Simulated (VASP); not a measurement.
Al2InSb3:

```
In Sb Al
1.0
     3.07862   -3.07862    0.00000
     0.00000    3.07862   -3.07862
     6.36890    6.36890    6.36890
In Sb Al
1 3 2
Direct
  0.98476 0.04154 0.00981
  0.00420 0.03257 0.27409
  0.31289 0.64599 0.61149
  0.65925 0.36200 0.91664
  0.34181 0.68720 0.35417
  0.65484 0.34086 0.67436
```

Base run:

```yaml
Program: VASP 6.6.1
Functional: PBEsol
Dispersion: D4
Potentials_or_basis: VASP PAW PBE potentials, release 64 (In_d, Sb, Al)
Cutoff: 400 eV
k_mesh: 4 × 4 × 2
Occupations: fermi-dirac, width 0.05 eV
Spin: no spin polarisation
```

Its results: band gap on the k mesh 0.63 eV (least direct gap 0.67 eV); pressure 1.0 GPa; largest force 1.644 eV/Å.

Task: The run is repeated on the same cell with these changes: dispersion from D4 to none. What comes out?

Result: Band gap on the k mesh 0.63 eV (least direct gap 0.67 eV); pressure 2.1 GPa; largest force 1.644 eV/Å.

Dispersion adds attraction, which lowers the pressure at fixed volume and, as a term added to the energy, leaves the levels alone.

Caveats: semilocal functionals underestimate gaps, and a narrow one can read as zero; the PAW data sets were made with another functional, which shifts forces and pressure a little; spin-orbit coupling is left out, which moves the levels of the heavy elements.

A k mesh can miss the band edges.

Wall times with 6 atoms in the input: PBEsol single point, 33 s; PBEsol+D4 single point, 58 s. They ran on one MPI rank of Intel Xeon 8481C. Launch command: `mpirun -np 1 vasp_std > vasp.out`. This isn't a like-for-like benchmark. The hosts were shared with other jobs, which can slow a run.
